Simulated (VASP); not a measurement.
# Mg (C2/m) in VASP: a series of runs

The runs below take Mg through single point, relaxation of cell and atoms, with PBE.

Everything below comes from runs of VASP 6.6.1. Logs are shortened: lines on timing, memory, paths and dates and some standing lists are left out, and cuts for length are marked.

## (1) The cell of the first run

The structure is monoclinic, space group C2/m (No. 12). Conventional cell: a = 5.536 Å, b = 3.197 Å, c = 3.178 Å, α = 90.00°, β = 124.63°, γ = 90.00°. Within 4.2 Å of Mg (site symmetry 2/m) lie 12 Mg at 3.18 to 3.21 Å.

## (2) Single point, PBE (atoms taken out, then relaxed in part)

INCAR

```
ALGO = Fast
EDIFF = 1E-7
ENCUT = 520
GGA = PE
ISIF = 2
ISMEAR = 0
LASPH = T
LCHARG = F
LREAL = F
LWAVE = F
NBANDS = 9
NELM = 100
PREC = Accurate
SIGMA = 0.1
```

KPOINTS

```
k-points
0
Gamma
  14 14 8
```

POSCAR

```
Mg
1.0
    2.7676138038     -1.5984605317     -0.0318096115
    2.7676138038      1.5984605317     -0.0318096115
   -1.8635484796      0.0000000000      5.2523970343
Mg
2
Direct
    0.7500001454      0.2499998546      0.7500000000
    0.2499998546      0.7500001454      0.2500000000
```

Potentials or basis: VASP PAW PBE potentials, release 64 (Mg).

Launch:

```console
$ cat potpaw_PBE.64/Mg/POTCAR > POTCAR
$ mpirun -np 1 vasp_std > vasp.out
```

OUTCAR:

```text
EDIFF = 1E-7
   ENCUT = 520
   GGA = PE
   ISIF = 2
   ISMEAR = 0
   LASPH = T
   LREAL = F
   NELM = 100
   PREC = Accurate

 ion  position               nearest neighbor table
   1  0.750  0.250  0.750-   2 3.18   2 3.18   2 3.21   2 3.21   2 3.21   2 3.21
   2  0.250  0.750  0.250-   1 3.18   1 3.18   1 3.21   1 3.21   1 3.21   1 3.21

  LATTYP: Found a base centered monoclinic cell.
 ALAT       =     5.5355931998
 B/A-ratio  =     0.5775209536
 C/A-ratio  =     1.0067924893
 COS(beta)  =    -0.3451862685

  Lattice vectors:

 A1 = (   2.7676138038,  -1.5984605317,  -0.0318096115)
 A2 = (   2.7676138038,   1.5984605317,  -0.0318096115)
 A3 = (  -1.8635484796,   0.0000000000,   5.2523970343)

Analysis of symmetry for initial positions (statically):
=====================================================================
 Subroutine PRICEL returns following result:

  LATTYP: Found a base centered monoclinic cell.
 ALAT       =     5.5355931998
 B/A-ratio  =     0.5775212895
 C/A-ratio  =     0.5741448492
 COS(beta)  =    -0.5682094496

  Lattice vectors:

 A1 = (  -2.7676138038,   1.5984623910,   0.0318096115)
 A2 = (  -2.7676138038,  -1.5984605317,   0.0318096115)
 A3 = (   1.8358395640,  -0.0000009297,   2.5943889057)

   2 primitive cells build up your supercell.

 Routine SETGRP: Setting up the symmetry group for a
 base centered monoclinic supercell.

 Subroutine GETGRP returns: Found  4 space group operations
 (whereof  2 operations were pure point group operations)
 out of a pool of  4 trial point group operations.

The static configuration has the point symmetry S_2 .
 The point group associated with its full space group is C_2h.

Analysis of symmetry for dynamics (positions and initial velocities):
=====================================================================
 Subroutine PRICEL returns following result:

  LATTYP: Found a base centered monoclinic cell.
 ALAT       =     5.5355931998
 B/A-ratio  =     0.5775212895
 C/A-ratio  =     0.5741448492
 COS(beta)  =    -0.5682094496

  Lattice vectors:

 A1 = (  -2.7676138038,   1.5984623910,   0.0318096115)
 A2 = (  -2.7676138038,  -1.5984605317,   0.0318096115)
 A3 = (   1.8358395640,  -0.0000009297,   2.5943889057)

   2 primitive cells build up your supercell.

[... 106 lines left out ...]
   EDIFF  = 0.1E-06   stopping-criterion for ELM
   LREAL  =      F    real-space projection
   EDIFFG = 0.1E-05   stopping-criterion for IOM
   NSW    =      0    number of steps for IOM
   IBRION =     -1    ionic relax: 0-MD 1-quasi-New 2-CG
   NFREE  =      0    steps in history (QN), initial steepest desc. (CG)
   ISIF   =      2    stress and relaxation
   ISYM   =      2    0-nonsym 1-usesym 2-fastsym
   POTIM  = 0.5000    time-step for ionic-motion
   TEBEG  =    0.0;   TEEND  =   0.0 temperature during run
   PSTRESS=    0.0 pullay stress
   NELECT =       4.0000    total number of electrons
   NUPDOWN=      -1.0000    fix difference up-down
   EMIN   =  10.00;   EMAX   =-10.00  energy-range for DOS
   EFERMI =   0.00;   METHOD = LEGACY
   ISMEAR =     0;   SIGMA  =   0.10  broadening in eV -4-tet -1-fermi 0-gaus
   EFERMI_NEDOS =   21; number of points for ismear=-14 and -15
   IALGO  =     68    algorithm
   IMIX   =      4    mixing-type and parameters
     AMIX     =   0.40;   BMIX     =  1.00
     AMIX_MAG =   1.60;   BMIX_MAG =  1.00
  volume/ion in A,a.u.               =      23.14       156.17
  Fermi-wavevector in a.u.,A,eV,Ry     =   0.723805  1.367793  7.128000  0.523893
  Thomas-Fermi vector in A             =   1.814114
   LORBIT       =      0    0 simple, 1 ext, 2 COOP (PROOUT), +10 PAW based schemes
   GGA     = PE    functional components
   LHFCALC =     F    Hartree Fock is set to
   AEXX    =    0.0000 exact exchange contribution
   IVDW    =     0    specifies the selected vdW correction
   LEPSILON=     F    determine dielectric tensor
   LRPA    =     F    only Hartree local field effects (RPA)
 non-spin polarized calculation
 RMM-DIIS sequential band-by-band and
 Gauss-broadening in eV      SIGMA  =   0.10
  energy-cutoff  :      520.00
  volume of cell :       46.28
 maximum number of plane-waves:      1264
   NGX = 11   NGY = 11   NGZ = 21

 number of electron       4.0000000 magnetization

 Free energy of the ion-electron system (eV)
  ---------------------------------------------------
  ext. energy  EPLUGINS =         0.00000000
  ---------------------------------------------------
  free energy    TOTEN  =        -2.99444807 eV

  energy without entropy =       -2.99052628  energy(sigma->0) =       -2.99248717

 E-fermi :   2.5334     XC(G=0):  -8.4666

 val. band max:        2.5327856368   @ k =  -0.1429  -0.2857   0.1250
 cond. band min:       2.5476989928   @ k =  -0.4286   0.4286   0.0000
 fundamental gap:      0.0149133560
 Fermi energy:         2.5334177766

 k-point     1 :       0.0000    0.0000    0.0000
  band No.  band energies     occupation
      1      -4.3060      2.00000
      2       0.8799      2.00000
      3       1.2752      2.00000
      4      13.8030      0.00000
      5      13.8493      0.00000
      6      14.5516      0.00000
      7      14.6822      0.00000
      8      14.7963      0.00000
      9      14.8422      0.00000
[... 265 lines left out ...]
 k-point    24 :       0.2857    0.1429    0.0000
  band No.  band energies     occupation
      1      -2.9863      2.00000
      2       0.7539      2.00000
      3       3.8408      0.00000
      4       7.7844      0.00000
      5       8.8816      0.00000
      6       9.0222      0.00000
      7      10.9741      0.00000
      8      14.3428      0.00000
      9      14.8449      0.00000

 [... further k-points ...]

------------------------ aborting loop because EDIFF is reached ----------------------------------------

  FORCE on cell =-STRESS in cart. coord.  units (eV):
  Direction    XX          YY          ZZ          XY          YZ          ZX
  --------------------------------------------------------------------------------------
  -------------------------------------------------------------------------------------
  Total       -0.0374061     -0.0236744     -0.0343460      0.0000000      0.0000000      0.0233477
  in kB       -1.2948881     -0.8195377     -1.1889561      0.0000000      0.0000000      0.8082291
  external PRESSURE =      -1.1011273 kB  Pullay stress =       0.0000000 kB

 VOLUME and BASIS-vectors are now :
 -----------------------------------------------------------------------------
  energy-cutoff  :      520.00
  volume of cell :       46.28
      direct lattice vectors                 reciprocal lattice vectors
     2.767613804 -1.598460532 -0.031809612     0.181400778 -0.312800967  0.064360927
     2.767613804  1.598460532 -0.031809612     0.181400778  0.312800967  0.064360927
    -1.863548480  0.000000000  5.252397034     0.002197202  0.000000000  0.191168829

 POSITION                                       TOTAL-FORCE (eV/Angst)
 -----------------------------------------------------------------------------------
      1.36995     -0.79923      3.90749         0.000000     -0.000000      0.000000
      2.30173      0.79923      1.28129        -0.000000      0.000000     -0.000000
 -----------------------------------------------------------------------------------
    total drift:                                0.000002      0.000007      0.000001

  FREE ENERGIE OF THE ION-ELECTRON SYSTEM (eV)
  ---------------------------------------------------
  free  energy   TOTEN  =        -2.9944480664 eV

  energy  without entropy=       -2.9905262755  energy(sigma->0) =       -2.99248717
```

OSZICAR:

```text
N       E                     dE             d eps       ncg     rms          rms(c)
DAV:   1    -0.372470212355E+00   -0.37247E+00   -0.12609E+03  7722   0.314E+02
DAV:   2    -0.297093193866E+01   -0.25985E+01   -0.24984E+01 10331   0.268E+01
DAV:   3    -0.300837508765E+01   -0.37443E-01   -0.37272E-01  9924   0.266E+00
DAV:   4    -0.300849813320E+01   -0.12305E-03   -0.12304E-03  9841   0.147E-01
DAV:   5    -0.300849873262E+01   -0.59942E-06   -0.59930E-06  9606   0.993E-03    0.920E-01
RMM:   6    -0.300190798846E+01    0.65907E-02   -0.66450E-04  7835   0.196E-01    0.587E-01
RMM:   7    -0.299443150477E+01    0.74765E-02   -0.26838E-03  8037   0.364E-01    0.315E-02
RMM:   8    -0.299444835438E+01   -0.16850E-04   -0.92815E-05  8454   0.692E-02    0.737E-03
RMM:   9    -0.299444830873E+01    0.45646E-07   -0.89647E-06  8795   0.201E-02    0.112E-03
RMM:  10    -0.299444814650E+01    0.16223E-06   -0.12668E-06  8917   0.670E-03    0.777E-04
RMM:  11    -0.299444806636E+01    0.80145E-07   -0.19540E-07  8804   0.299E-03
   1 F= -.29944481E+01 E0= -.29924872E+01  d E =-.392179E-02
```

Run time: 40 s. Hardware: 1 thread of Intel Xeon 6975P-C (Granite Rapids), shared host; peak memory 0.28 GiB.

Results:

| Item | Value |
| --- | --- |
| Free energy | -2.9944 eV |
| Pressure | -0.1 GPa |
| Band gap on the k mesh | zero (bands 2 and 3 overlap by 2.39 eV) |

Stress tensor (GPa, compression positive):
```
-0.13  0.00  0.08
 0.00 -0.08  0.00
 0.08  0.00 -0.12
```

Caveat: the cell differs from its parent crystal (atoms taken out, then relaxed in part).

## (3) Relaxation of cell and atoms, PBE (atoms taken out)

INCAR

```
SYSTEM = Mg
  ALGO = Fast
  EDIFF = 1E-6
  EDIFFG = -0.025
  ENCUT = 600
  GGA = PE
  IBRION = 2
  ISIF = 3
  ISMEAR = 0
  LASPH = .True.
  LCHARG = .False.
  LREAL = .False.
  LWAVE = .False.
  NELM = 60
  NSW = 90
  PREC = Accurate
  SIGMA = 0.1
```

KPOINTS

```
k-points
0
Gamma
  14 14 8
  0 0 0
```

POSCAR

```
Mg
1.0
    2.7319526973     -1.6016013906     -0.0708275387
    2.7319526973      1.6016013906     -0.0708275387
   -1.9131838321      0.0000000000      5.2872908207
Mg
2
Direct
    0.7499905315      0.2500094685      0.7500000000
    0.2500094685      0.7499905315      0.2500000000
```

Potentials or basis: VASP PAW PBE potentials, release 64 (Mg).

Launch:

```console
$ cat potpaw_PBE.64/Mg/POTCAR > POTCAR
$ mpirun -np 1 vasp_std > vasp.out
```

OUTCAR:

```text
SYSTEM = Mg
   EDIFF = 1E-6
   EDIFFG = -0.025
   ENCUT = 600
   GGA = PE
   IBRION = 2
   ISIF = 3
   ISMEAR = 0
   LASPH = .True.
   LREAL = .False.
   NELM = 60
   NSW = 90
   PREC = Accurate

 ion  position               nearest neighbor table
   1  0.750  0.250  0.750-   2 3.13   2 3.13   2 3.24   2 3.24   2 3.24   2 3.24
   2  0.250  0.750  0.250-   1 3.13   1 3.13   1 3.24   1 3.24   1 3.24   1 3.24

  LATTYP: Found a base centered monoclinic cell.
 ALAT       =     5.4657413333
 B/A-ratio  =     0.5860509281
 C/A-ratio  =     1.0287324520
 COS(beta)  =    -0.3645117520

  Lattice vectors:

 A1 = (   2.7319526973,  -1.6016013906,  -0.0708275387)
 A2 = (   2.7319526973,   1.6016013906,  -0.0708275387)
 A3 = (  -1.9131838321,   0.0000000000,   5.2872908207)

Analysis of symmetry for initial positions (statically):
=====================================================================
 Subroutine PRICEL returns:
 Original cell was already a primitive cell.

 Routine SETGRP: Setting up the symmetry group for a
 base centered monoclinic supercell.

 Subroutine GETGRP returns: Found  4 space group operations
 (whereof  2 operations were pure point group operations)
 out of a pool of  4 trial point group operations.
[... 176 lines left out ...]
  Total        0.2962562     -0.0625721     -0.0060379      0.0000000      0.0000000      0.2288095
  in kB       10.3557258     -2.1872264     -0.2110581      0.0000000      0.0000000      7.9981061
  external PRESSURE =       2.6524804 kB  Pullay stress =       0.0000000 kB
[... 131 lines left out ...]
--------------------------------------- Ionic step        5  -------------------------------------------

 number of electron       4.0000000 magnetization

 Free energy of the ion-electron system (eV)
  ---------------------------------------------------
  ext. energy  EPLUGINS =         0.00000000
  ---------------------------------------------------
  free energy    TOTEN  =        -2.99449590 eV

  energy without entropy =       -2.99056001  energy(sigma->0) =       -2.99252795

 E-fermi :   2.5452     XC(G=0):  -8.4732

 val. band max:        2.5412712088   @ k =  -0.4286   0.4286   0.0000
 cond. band min:       2.5477621402   @ k =  -0.1429  -0.2857   0.1250
 fundamental gap:      0.0064909314
 Fermi energy:         2.5452068543

 k-point     1 :       0.0000    0.0000    0.0000
  band No.  band energies     occupation
      1      -4.3040      2.00000
      2       0.8868      2.00000
      3       1.2855      2.00000
      4      13.7987      0.00000
      5      13.9025      0.00000
      6      14.5583      0.00000
[... 199 lines left out ...]
 k-point    24 :       0.2857    0.1429    0.0000
  band No.  band energies     occupation
      1      -2.9827      2.00000
      2       0.7556      2.00000
      3       3.8586      0.00000
      4       7.8130      0.00000
      5       8.8911      0.00000
      6       9.0233      0.00000

 [... further k-points ...]

------------------------ aborting loop because EDIFF is reached ----------------------------------------

  FORCE on cell =-STRESS in cart. coord.  units (eV):
  Direction    XX          YY          ZZ          XY          YZ          ZX
  --------------------------------------------------------------------------------------
  -------------------------------------------------------------------------------------
  Total       -0.0305385      0.0149369     -0.0157335      0.0000000      0.0000000      0.0265436
  in kB       -1.0594925      0.5182165     -0.5458533      0.0000000      0.0000000      0.9208959
  external PRESSURE =      -0.3623764 kB  Pullay stress =       0.0000000 kB
[... 17 lines left out ...]
  FREE ENERGIE OF THE ION-ELECTRON SYSTEM (eV)
  ---------------------------------------------------
  free  energy   TOTEN  =        -2.9944958994 eV

  energy  without entropy=       -2.9905600093  energy(sigma->0) =       -2.99252795

 reached required accuracy - stopping structural energy minimisation
```

OSZICAR:

```text
N       E                     dE             d eps       ncg     rms          rms(c)
DAV:   1     0.330098580761E+00    0.33010E+00   -0.13617E+03  5148   0.524E+02
DAV:   2    -0.297510821587E+01   -0.33052E+01   -0.31389E+01  6630   0.308E+01
[... 22 lines left out ...]
DAV:   1    -0.299423382025E+01   -0.20094E-05   -0.16107E-05  7476   0.237E-02    0.173E-03
RMM:   2    -0.299423375926E+01    0.60996E-07   -0.73956E-08  2244   0.214E-03
   4 F= -.29942338E+01 E0= -.29923288E+01  d E =-.494760E-02
       N       E                     dE             d eps       ncg     rms          rms(c)
DAV:   1    -0.299449639357E+01   -0.26257E-03   -0.89009E-04  6738   0.191E-01    0.926E-03
RMM:   2    -0.299449589939E+01    0.49418E-06   -0.31636E-06  4563   0.150E-02
   5 F= -.29944959E+01 E0= -.29925280E+01  d E =-.262140E-03
```

CONTCAR:

```text
Mg
   1.00000000000000
     2.7685458059578250   -1.5953936183553321   -0.0337968285280807
     2.7685458059578250    1.5953936183553321   -0.0337968285280807
    -1.8682192927682555    0.0000000000000000    5.2505008779805777
  Mg
     2
Direct
     0.7499921014549807    0.2500078985450193    0.7500000000000000
     0.2500078985450193    0.7499921014549807    0.2500000000000000

  0.00000000E+00  0.00000000E+00  0.00000000E+00
  0.00000000E+00  0.00000000E+00  0.00000000E+00
```

Run time: 98 s. Hardware: 1 thread of Intel Xeon 6975P-C (Granite Rapids), shared host; peak memory 0.33 GiB.

Results:

* Free energy: -2.9945 eV
* Relaxed volume: 23.09 Å³/atom
* Relaxed cell: a = 3.196 Å, b = 3.196 Å, c = 5.573 Å, α = 107.48°, β = 107.48°, γ = 59.90°
* Space group after relaxing (to 0.1 Å): Fm-3m (No. 225)
* Energy gained by relaxing: 2.6 meV/atom
* Ionic steps: 5
* Pressure after relaxing: 0.0 GPa
* Band gap on the k mesh: zero (bands 2 and 3 overlap by 2.41 eV)

Stress tensor (GPa, compression positive):
```
-0.11  0.00  0.09
 0.00  0.05  0.00
 0.09  0.00 -0.05
```

The path:
```tsv
step	energy change (eV)	largest force (eV/Å)	pressure (GPa)	volume (Å³)
1	0.0000	0.0000	0.27	45.84
2	-0.0036	0.0000	0.05	46.08
3	-0.0049	0.0000	-0.16	46.35
4	-0.0049	0.0000	-0.17	46.36
5	-0.0052	0.0000	-0.04	46.18
```

Final structure:
```cif
data_structure
_symmetry_space_group_name_H-M 'P 1'
_symmetry_Int_Tables_number 1
_cell_length_a 3.1955
_cell_length_b 3.1955
_cell_length_c 5.5730
_cell_angle_alpha 107.482
_cell_angle_beta 107.482
_cell_angle_gamma 59.902
_cell_volume 46.18
loop_
_atom_site_label
_atom_site_type_symbol
_atom_site_fract_x
_atom_site_fract_y
_atom_site_fract_z
_atom_site_occupancy
Mg1 Mg 0.74999 0.25001 0.75000 1
Mg2 Mg 0.25001 0.74999 0.25000 1
```

Caveat: the cell differs from its parent crystal (atoms taken out).
